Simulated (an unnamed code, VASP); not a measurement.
**One calculation of As, two programs**

```
As
1.0
    -3.23120    3.23120    3.23120
     3.23120   -3.23120    3.23120
     3.23120    3.23120   -3.23120
As
4
Direct
  0.75000 0.75000 0.75000
  0.50000 0.00000 0.75000
  0.00000 0.75000 0.50000
  0.75000 0.50000 0.00000
```

Alike in both runs: task relaxation of cell and atoms; functional PBE; k mesh 4 × 4 × 4; occupations gaussian, width 0.1 eV; no spin polarisation.

|  | VASP | unnamed code |
| --- | --- | --- |
| version | VASP 6.6.1 | unnamed code |
| potentials or method | VASP PAW PBE potentials, release 64 (As_d), cutoff 600 eV | scalar-relativistic, plane waves, PAW |
| valence electrons in the cell | 60 | 60 |

```csv
,VASP,unnamed code,unnamed code less VASP
"gap on the k mesh at the Fermi level, each at its own relaxed structure (eV)",none,none,-
relaxed volume (Å³/atom),43.11,42.75,-0.366
relaxed cell length with the largest relative difference (Å),6.073,6.056,-0.0172
```

A gap of «none» marks a metal or a gap that the smearing closes.

Noted on VASP's run: the volume moved by over 15 %.

Run times:

|  | VASP | unnamed code |
| --- | --- | --- |
| wall time | not given | 12 s |
| run on | 1 core | 1 thread |
| processor | Intel Xeon Platinum 8259CL (Skylake/Cascade Lake) | Intel Xeon Platinum 8488C (Sapphire Rapids) |
| launch command | `mpirun -np 1 vasp_std > vasp.out` | `dft run input.yaml --threads 1 --pin off --max-ram 2048MiB --backend cpu --events-out ev --progress --plain --runs-dir out` |

Each time is that of a single run on a host shared with other jobs, which can slow it. The unnamed code's time covers its whole relaxation, of 4 steps. The unnamed code was a development build. These times show the scale of the cost.
